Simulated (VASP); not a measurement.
Here is a VASP 6.6.1 calculation.

The input POSCAR:

```
Ni2Ge
1.0
    4.0974847402      0.0000000000      0.0000000000
   -2.0487423701      3.5485258767      0.0000000000
    0.0000000000      0.0000000000      4.9442159643
Ni Ge
4 2
Direct
    0.6666666667      0.3333333333      0.2500000000
    0.3333333333      0.6666666667      0.7500000000
    0.0000000000      0.0000000000      0.0000000000
    0.0000000000      0.0000000000      0.5000000000
    0.6666666667      0.3333333333      0.7500000000
    0.3333333333      0.6666666667      0.2500000000
```

File INCAR.step1:

```
PREC = Accurate
ENCUT = 520
ISMEAR = 0
SIGMA = 0.1
LREAL = F
LASPH = T
NELM = 80
NBANDS = 43
GGA = PE
ALGO = Normal
EDIFF = 1E-4
LWAVE = T
LCHARG = F
```

File INCAR.step2:

```
PREC = Accurate
ENCUT = 520
EDIFF = 1E-6
ISMEAR = 0
SIGMA = 0.1
LREAL = F
LASPH = T
NELM = 80
ALGO = Normal
ISIF = 2
LWAVE = F
LCHARG = F
METAGGA = R2SCAN
LMIXTAU = T
NBANDS = 43
ISTART = 1
```

KPOINTS

```
regular mesh
0
Gamma
  12 12 8
```

Potentials or basis: VASP PAW PBE potentials, release 64 (Ni, Ge_d).

The run is started by

```sh
$ cat potpaw_PBE.64/Ni/POTCAR potpaw_PBE.64/Ge_d/POTCAR > POTCAR
$ cp INCAR.step1 INCAR
$ mpirun -np 1 vasp_std > vasp.out
$ cp INCAR.step2 INCAR
$ mpirun -np 1 vasp_std > vasp.out
```

Estimate the pressure.

-7.5 GPa.

What does it give for the band gap on the k mesh?

Zero (bands 34 and 35 overlap by 2.53 eV).

Stress tensor (GPa, compression positive):
```
-11.31   0.00   0.00
  0.00 -11.31   0.00
  0.00   0.00   0.13
```

Caveat: the cell differs from its parent crystal (biaxial strain in the a-b plane: +3.0 %, then relaxed in part); the stress differs along the axes, from -11 to 0 GPa; the PAW data sets were made with another functional, which shifts forces and pressure a little. Spin polarisation is off, so any magnetic state and its effect on volume and gap are missing.

Timing: the r2SCAN single point behind this (6 atoms in its input) took 19 min on one MPI rank of Intel Xeon Platinum 8259CL (Skylake/Cascade Lake). The host was shared with other jobs, which can slow a run.
